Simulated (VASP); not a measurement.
# Al3Au in VASP: further runs, part 2 of 2

VASP 6.6.1.

**3. Single point, PBE**

This run uses another cell than the first one, of 15.34 Å³/atom, 0.922 times its volume.

File INCAR:

```
PREC = Accurate
ENCUT = 520
EDIFF = 1E-6
ISMEAR = -1
SIGMA = 0.05
LREAL = F
LASPH = T
NELM = 80
ALGO = Normal
ISIF = 2
LWAVE = F
LCHARG = T
GGA = PE
LELF = T
LVHAR = T
NBANDS = 18
```

File KPOINTS:

```
Automatic mesh
0
Gamma
  8 8 8
```

File POSCAR:

```
Al3Au
1.0
   -1.9443196800      1.9443196800      4.0566000000
    1.9443196800     -1.9443196800      4.0566000000
    1.9443196800      1.9443196800     -4.0566000000
Au Al
1 3
Direct
    0.0000000000      0.0000000000      0.0000000000
    0.5000000000      0.5000000000      0.0000000000
    0.2500000000      0.7500000000      0.5000000000
    0.7500000000      0.2500000000      0.5000000000
```

Potentials or basis: VASP PAW PBE potentials, release 64 (Au, Al).

Run with:

```bash
> cat potpaw_PBE.64/Au/POTCAR potpaw_PBE.64/Al/POTCAR > POTCAR
> mpirun -np 1 vasp_std > vasp.out
```

OUTCAR:

```text
PREC = Accurate
   ENCUT = 520
   EDIFF = 1E-6
   ISMEAR = -1
   LREAL = F
   LASPH = T
   NELM = 80
   ISIF = 2
   GGA = PE

 ion  position               nearest neighbor table
   1  0.000  0.000  0.000-   2 2.75   2 2.75   2 2.75   2 2.75   4 2.81   3 2.81   4 2.81   3 2.81
                             4 2.81   4 2.81   3 2.81   3 2.81
   2  0.500  0.500  0.000-   1 2.75   1 2.75   1 2.75   1 2.75   4 2.81   3 2.81   4 2.81   4 2.81
                             3 2.81   3 2.81   4 2.81   3 2.81
   3  0.250  0.750  0.500-   4 2.75   4 2.75   4 2.75   4 2.75   2 2.81   1 2.81   2 2.81   2 2.81
                             1 2.81   1 2.81   2 2.81   1 2.81
   4  0.750  0.250  0.500-   3 2.75   3 2.75   3 2.75   3 2.75   2 2.81   1 2.81   2 2.81   1 2.81
                             2 2.81   2 2.81   1 2.81   1 2.81

  LATTYP: Found a body centered tetragonal cell.
 ALAT       =     3.8886393600
 C/A-ratio  =     2.0863853006

  Lattice vectors:

 A1 = (  -1.9443196800,   1.9443196800,   4.0566000000)
 A2 = (   1.9443196800,  -1.9443196800,   4.0566000000)
 A3 = (   1.9443196800,   1.9443196800,  -4.0566000000)

Analysis of symmetry for initial positions (statically):
=====================================================================
 Subroutine PRICEL returns:
 Original cell was already a primitive cell.

 Routine SETGRP: Setting up the symmetry group for a
 body centered tetragonal supercell.

 Subroutine GETGRP returns: Found 16 space group operations
 (whereof 16 operations were pure point group operations)
 out of a pool of 16 trial point group operations.

The static configuration has the point symmetry D_4h.

Analysis of symmetry for dynamics (positions and initial velocities):
=====================================================================
 Subroutine PRICEL returns:
 Original cell was already a primitive cell.

 Routine SETGRP: Setting up the symmetry group for a
 body centered tetragonal supercell.

 Subroutine GETGRP returns: Found 16 space group operations
 (whereof 16 operations were pure point group operations)
 out of a pool of 16 trial point group operations.

[... 121 lines left out ...]
   IALGO  =     38    algorithm
   IMIX   =      4    mixing-type and parameters
     AMIX     =   0.40;   BMIX     =  1.00
     AMIX_MAG =   1.60;   BMIX_MAG =  1.00
  volume/ion in A,a.u.               =      15.34       103.49
  Fermi-wavevector in a.u.,A,eV,Ry     =   1.126762  2.129272 17.273866  1.269593
  Thomas-Fermi vector in A             =   2.263446
   LORBIT       =      0    0 simple, 1 ext, 2 COOP (PROOUT), +10 PAW based schemes
   GGA     = PE    functional components
   LHFCALC =     F    Hartree Fock is set to
   AEXX    =    0.0000 exact exchange contribution
   IVDW    =     0    specifies the selected vdW correction
   LEPSILON=     F    determine dielectric tensor
   LRPA    =     F    only Hartree local field effects (RPA)
 non-spin polarized calculation
  energy-cutoff  :      520.00
  volume of cell :       61.34
 maximum number of plane-waves:      1672
   NGX = 19   NGY = 19   NGZ = 19

 number of electron      19.9999999 magnetization

 Free energy of the ion-electron system (eV)
  ---------------------------------------------------
  ext. energy  EPLUGINS =         0.00000000
  ---------------------------------------------------
  free energy    TOTEN  =       -14.76357465 eV

  energy without entropy =      -14.74876423  energy(sigma->0) =      -14.75616944

 E-fermi :   9.8741     XC(G=0): -11.1926

 val. band max:        9.8737284125   @ k =   0.0000   0.0000   0.0000
 cond. band min:       9.8746525912   @ k =   0.2500   0.0000   0.0000
 fundamental gap:      0.0009241787
 Fermi energy:         9.8741346734

 k-point     1 :       0.0000    0.0000    0.0000
  band No.  band energies     occupation
      1      -2.0648      2.00000
      2       3.2440      2.00000
      3       3.2611      2.00000
      4       3.6635      2.00000
      5       3.6635      2.00000
      6       4.1439      2.00000
[... 481 lines left out ...]
      5       3.7862      2.00000
      6       4.0881      2.00000
[... 10 lines left out ...]
     17      17.3056      0.00000
     18      19.7549      0.00000

 [... further k-points ...]
[... 5 lines left out ...]
  --------------------------------------------------------------------------------------
  -------------------------------------------------------------------------------------
  Total        4.4735319      4.4735319      2.3595244      0.0000000      0.0000000      0.0000000
  in kB      116.8432430    116.8432430     61.6279225      0.0000000      0.0000000      0.0000000
  external PRESSURE =      98.4381362 kB  Pullay stress =       0.0000000 kB

 VOLUME and BASIS-vectors are now :
 -----------------------------------------------------------------------------
  energy-cutoff  :      520.00
  volume of cell :       61.34
      direct lattice vectors                 reciprocal lattice vectors
    -1.944319680  1.944319680  4.056600000     0.000000000  0.257159358  0.123255929
     1.944319680 -1.944319680  4.056600000     0.257159358  0.000000000  0.123255929
     1.944319680  1.944319680 -4.056600000     0.257159358  0.257159358  0.000000000

 POSITION                                       TOTAL-FORCE (eV/Angst)
 -----------------------------------------------------------------------------------
      0.00000      0.00000      0.00000        -0.000000     -0.000000      0.000000
      0.00000      0.00000      4.05660        -0.000000     -0.000000      0.000000
      1.94432     -0.00000      2.02830         0.000000      0.000000     -0.000000
     -0.00000      1.94432      2.02830         0.000000     -0.000000     -0.000000
 -----------------------------------------------------------------------------------
    total drift:                               -0.000000      0.000000      0.000000

  FREE ENERGIE OF THE ION-ELECTRON SYSTEM (eV)
  ---------------------------------------------------
  free  energy   TOTEN  =       -14.7635746457 eV

  energy  without entropy=      -14.7487642273  energy(sigma->0) =      -14.75616944
```

Wall time 2.8 min (1 thread of AMD EPYC 7R43 (Zen 3), shared host); peak memory 0.19 GiB.

Results:

* Free energy: -14.7636 eV
* Pressure: 9.8 GPa
* Band gap on the k mesh: zero (band 10 reaches 11.91 eV, above the bottom of band 11 at 8.33 eV)

Caveat: spin-orbit coupling is left out, which moves the levels of the heavy elements.

**4. Single point, PBE**

This run uses another cell than the first one, of 15.98 Å³/atom, 0.960 times its volume.

File INCAR:

```
  PREC = Accurate
  ENCUT = 520
  EDIFF = 1E-6
  ISMEAR = -1
  SIGMA = 0.05
  LREAL = False
  LASPH = True
  NELM = 60
  ALGO = Fast
  ISIF = 2
  LWAVE = False
  LCHARG = False
  GGA = PE
  NBANDS = 18
```

File KPOINTS:

```
regular mesh
0
Gamma
  8 8 8
```

File POSCAR:

```
Al3Au
1.0
   -1.9848263400      1.9848263400      4.0566000000
    1.9848263400     -1.9848263400      4.0566000000
    1.9848263400      1.9848263400     -4.0566000000
Au Al
1 3
Direct
    0.0000000000      0.0000000000      0.0000000000
    0.5000000000      0.5000000000      0.0000000000
    0.2500000000      0.7500000000      0.5000000000
    0.7500000000      0.2500000000      0.5000000000
```

Run with:

```bash
> cat potpaw_PBE.64/Au/POTCAR potpaw_PBE.64/Al/POTCAR > POTCAR
> mpirun -np 1 vasp_std > vasp.out
```

It took 3.7 min on 1 thread of AMD EPYC 7R43 (Zen 3), shared host; peak memory 0.23 GiB.

Results (log left out):

- Free energy: -14.8982 eV
- Pressure: 4.5 GPa
- Band gap on the k mesh: zero (band 10 reaches 11.27 eV, above the bottom of band 11 at 7.76 eV)

Stress tensor (GPa, compression positive):
```
5.17 0.00 0.00
0.00 5.17 0.00
0.00 0.00 3.07
```

Levels at points of the mesh, in eV from the Fermi level:
| k point | band 8 | band 9 | band 10 | band 11 | band 12 | band 13 |
| --- | --- | --- | --- | --- | --- | --- |
| (0.00, 0.00, 0.00) | 0.01 | 0.01 | 0.15 | 0.80 | 0.81 | 0.81 |
| (0.50, 0.00, 0.00) | -3.76 | -1.91 | 0.42 | 1.42 | 1.65 | 3.19 |
| (0.50, 0.50, 0.00) | -4.66 | -4.17 | -2.15 | -1.57 | 1.92 | 2.80 |
| (0.50, 0.50, 0.50) | -2.57 | -2.57 | -0.27 | 1.26 | 5.17 | 5.64 |

Caveat: spin-orbit coupling is left out, which moves the levels of the heavy elements.

**5. Single point, PBE**

This run uses another cell than the first one, of 16.31 Å³/atom, 0.980 times its volume.

File INCAR:

```
SYSTEM = Al3Au
ALGO = Fast ; EDIFF = 1E-7
ENCUT = 520 ; GGA = PE
ISIF = 2 ; ISMEAR = -1
LASPH = .TRUE. ; LCHARG = .TRUE.
LELF = .TRUE. ; LREAL = .FALSE.
LVHAR = .TRUE. ; LWAVE = .FALSE.
NBANDS = 18 ; NELM = 100
PREC = Accurate ; SIGMA = 0.05
```

File KPOINTS:

```
k-points
0
G
  8 8 8
  0 0 0
```

File POSCAR:

```
Al3Au
1.0
   -2.0050796700      2.0050796700      4.0566000000
    2.0050796700     -2.0050796700      4.0566000000
    2.0050796700      2.0050796700     -4.0566000000
Au Al
1 3
Direct
    0.0000000000      0.0000000000      0.0000000000
    0.5000000000      0.5000000000      0.0000000000
    0.2500000000      0.7500000000      0.5000000000
    0.7500000000      0.2500000000      0.5000000000
```

Run with:

```bash
> cat potpaw_PBE.64/Au/POTCAR potpaw_PBE.64/Al/POTCAR > POTCAR
> mpirun -np 1 vasp_std > vasp.out
```

Run time: 5 min. Hardware: 1 thread of AMD EPYC 7R43 (Zen 3), shared host; peak memory 0.24 GiB.

Results (log left out):

```
Free energy            : -14.9292 eV
Pressure               : 2.2 GPa
Band gap on the k mesh : zero (band 10 reaches 10.93 eV, above the bottom of band 11 at 7.48 eV)
```

Stress tensor (GPa, compression positive):
```
2.35 0.00 0.00
0.00 2.35 0.00
0.00 0.00 1.89
```

Levels at points of the mesh, in eV from the Fermi level:
```tsv
k point	band 6	band 7	band 8	band 9	band 10	band 11	band 12	band 13	band 14	band 15
(0.00, 0.00, 0.00)	-5.41	-2.79	0.01	0.01	0.25	0.80	0.80	0.81	0.83	2.36
(0.50, 0.00, 0.00)	-5.52	-4.91	-3.65	-1.86	0.40	1.34	1.58	3.04	4.48	4.83
(0.50, 0.50, 0.00)	-4.97	-4.61	-4.56	-4.08	-2.16	-1.58	2.01	2.87	3.41	4.26
(0.50, 0.50, 0.50)	-5.45	-5.36	-2.56	-2.56	-0.33	1.10	5.13	5.64	5.64	6.37
```

Caveat: spin-orbit coupling is left out, which moves the levels of the heavy elements.

**6. Overview**

| level | cell | k mesh | gap on the mesh (eV) | pressure (GPa) |
| --- | --- | --- | --- | --- |
| PBEsol | a = 4.966 Å, angles 131.9, 131.9, 70.4°, 4 atoms | 9 × 9 × 9 | none | -2.5 |
| PBE | a = 4.901 Å, angles 133.3, 133.3, 68.3°, 4 atoms | 8 × 8 × 8 | none | 9.8 |
| PBE | a = 4.933 Å, angles 132.5, 132.5, 69.4°, 4 atoms | 8 × 8 × 8 | none | 4.5 |
| PBE | a = 4.949 Å, angles 132.2, 132.2, 69.9°, 4 atoms | 8 × 8 × 8 | none | 2.2 |

Alike in all rows: task single point; potentials or basis VASP PAW PBE potentials, release 64 (Au, Al); no spin polarisation; cutoff (eV) 520; smearing fermi-dirac 0.05 eV.

Caveats: spin-orbit coupling is left out, which moves the levels of the heavy elements; the PAW data sets were made with another functional, which shifts forces and pressure a little (some runs).

Absolute energies hang on the potentials; compare differences alone.
